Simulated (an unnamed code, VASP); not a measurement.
**W2CO2: VASP beside the unnamed code**

```
W C O
1.0
     3.21819    0.00000    0.00000
    -1.60910    2.78704    0.00000
     0.00000    0.00000   34.00000
W C O
2 1 2
Direct
  0.33333 0.66667 0.53158
  0.66667 0.33333 0.46842
  0.00000 0.00000 0.50000
  0.66667 0.33333 0.56362
  0.33333 0.66667 0.43638
```

Change from the starting cell: biaxial strain +0.040, atoms relaxed.

Alike in both runs: functional PBE; dispersion D3(BJ); k mesh 15 × 15 × 1; occupations gaussian, width 0.1 eV; no spin polarisation.

The unnamed code relaxed the structure, and its values are those at the end. VASP's run is a single point on that final structure, the one shown.

```csv
,VASP,unnamed code
version,VASP 6.6.1,unnamed code
potentials or method,"VASP PAW PBE potentials, release 64 (W_sv, C_h, O_h), cutoff 910 eV","scalar-relativistic, plane waves, PAW"
valence electrons in the cell,44,44
```

|  | VASP | unnamed code | unnamed code less VASP |
| --- | --- | --- | --- |
| gap on the k mesh at the Fermi level (eV) | none | none | - |
| rms of the force components (eV/Å) | 0.032 | 0.000 | -0.0318 |

A gap of «none» marks a metal or a gap that the smearing closes. The unnamed code's warnings: stress scf threshold loose.

Neither program's run includes spin-orbit coupling. Noted on VASP's run: the cutoff is short for stress, so the pressure is rough.
